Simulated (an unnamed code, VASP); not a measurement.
**One calculation of KBr, two programs**

The input POSCAR:

```
KBr
1.0
    0.0000000000      3.3187590733      3.3011016647
    3.3187590733      0.0000000000      3.3011016647
    3.3187590733      3.3187590733      0.0000000000
K Br
1 1
Direct
    0.0000000000      0.0000000000      0.0000000000
    0.5000000000      0.5000000000      0.5000000000
```

Contents of INCAR.step1:

```
SYSTEM = KBr
  ALGO = Normal
  EDIFF = 1E-5
  ENCUT = 520
  GGA = PE
  ISIF = 2
  ISMEAR = 0
  LASPH = .True.
  LCHARG = .False.
  LREAL = .False.
  LWAVE = .True.
  NBANDS = 15
  NELM = 60
  PREC = Accurate
  SIGMA = 0.01
```

INCAR.step2

```
SYSTEM = KBr
  ALGO = Normal
  EDIFF = 1E-7
  ENCUT = 520
  GGA = PE
  HFSCREEN = 0.2079
  ISIF = 2
  ISMEAR = 0
  ISTART = 1
  LASPH = .True.
  LCHARG = .False.
  LHFCALC = .True.
  LREAL = .False.
  LWAVE = .False.
  NBANDS = 15
  NELM = 60
  PREC = Accurate
  PRECFOCK = Normal
  SIGMA = 0.01
```

The input KPOINTS:

```
k-points
0
Gamma
  4 4 4
  0 0 0
```

Input for the unnamed code:

```yaml
crystal:
  lattice:
    - [0.0, 3.3187590733, 3.3011016647]
    - [3.3187590733, 0.0, 3.3011016647]
    - [3.3187590733, 3.3187590733, 0.0]
  atoms:
    - { symbol: K, position: [0.0, 0.0, 0.0] }
    - { symbol: Br, position: [0.5, 0.5, 0.5] }
kpoints:
  mp_grid: { grid: [4, 4, 4] }
  band_path:
    path:
      - [0.0, 0.0, 0.0]
      - [0.5, 0.0, 0.5]
      - [0.625, 0.25, 0.625]
      - [0.375, 0.375, 0.75]
      - [0.5, 0.5, 0.5]
      - [0.5, 0.25, 0.75]
    npoints: 1
hamiltonian:
  xc: hse06
scf:
  occupations: { method: fixed }
  n_extra_bands: 4
output:
  forces: true
  stress: true
  eigenvalues: true
  write_density: true
  write_potential: true
  elf: true
  volumetric_format: npy
```

Change from the starting cell: epitaxial_xy strain +0.5%.

Alike in both runs: task single point; functional HSE06; k mesh 4 × 4 × 4; no spin polarisation.

|  | VASP | unnamed code |
| --- | --- | --- |
| version | VASP 6.6.1 | unnamed code |
| potentials or method | VASP PAW PBE potentials, release 64 (K_sv, Br) | plane waves, PAW |
| plane-wave cutoff (eV) | 520 | 420 |
| occupations | gaussian, width 0.01 eV | fixed |
| valence electrons in the cell | 16 | 16 |

VASP gave:

* gap on the k mesh at the Fermi level (eV): 5.56
* pressure (GPa): 0.3
* traceless stress, the component that is largest in VASP (GPa): 0.11

Task: What did the unnamed code give for the same quantities?

Result: gap on the k mesh at the Fermi level (eV): 5.57; pressure (GPa): 0.3; traceless stress, the component that is largest in VASP (GPa): 0.11.

The unnamed code's warnings: stress exchange threshold loose, stress scf threshold loose.

How long it took:

- unnamed code: 7 s of wall time on 4 threads of an Intel Xeon 6975P-C (Granite Rapids), started by `dft run input.yaml --threads 4 --pin off --max-ram 4608MiB --backend cpu --events-out ev --progress --plain --runs-dir out`.

Each time is that of a single run on a shared host, so it is rough. A run may also have computed things that aren't shown. The unnamed code was a development build. These times show the scale of the cost.
